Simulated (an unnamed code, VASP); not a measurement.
# ZrO2: VASP beside the unnamed code

```
Zr O
1.0
     0.00000    2.40825    2.80886
     2.40825    0.00000    2.80886
     2.40825    2.40825    0.00000
Zr O
1 2
Cartesian
  0.0000 0.0000 0.0000
  1.2041 1.2041 1.4044
  3.6124 3.6124 4.2133
```

Alike in both runs: task single point; functional PBEsol; k mesh 6 × 6 × 6; occupations gaussian, width 0.02 eV; no spin polarisation.

|  | VASP | unnamed code |
| --- | --- | --- |
| version | VASP 6.6.1 | unnamed code |
| potentials or method | VASP PAW PBE potentials, release 64 (Zr_sv, O), cutoff 600 eV | plane waves, PAW |
| valence electrons in the cell | 24 | 24 |

```csv
,VASP,unnamed code,unnamed code less VASP
pressure (GPa),0.2,0.0,-0.22
"traceless stress, the component that is largest in VASP (GPa)",-47.06,-47.12,-0.057
```

VASP's potentials were made for PBE, not for PBEsol.
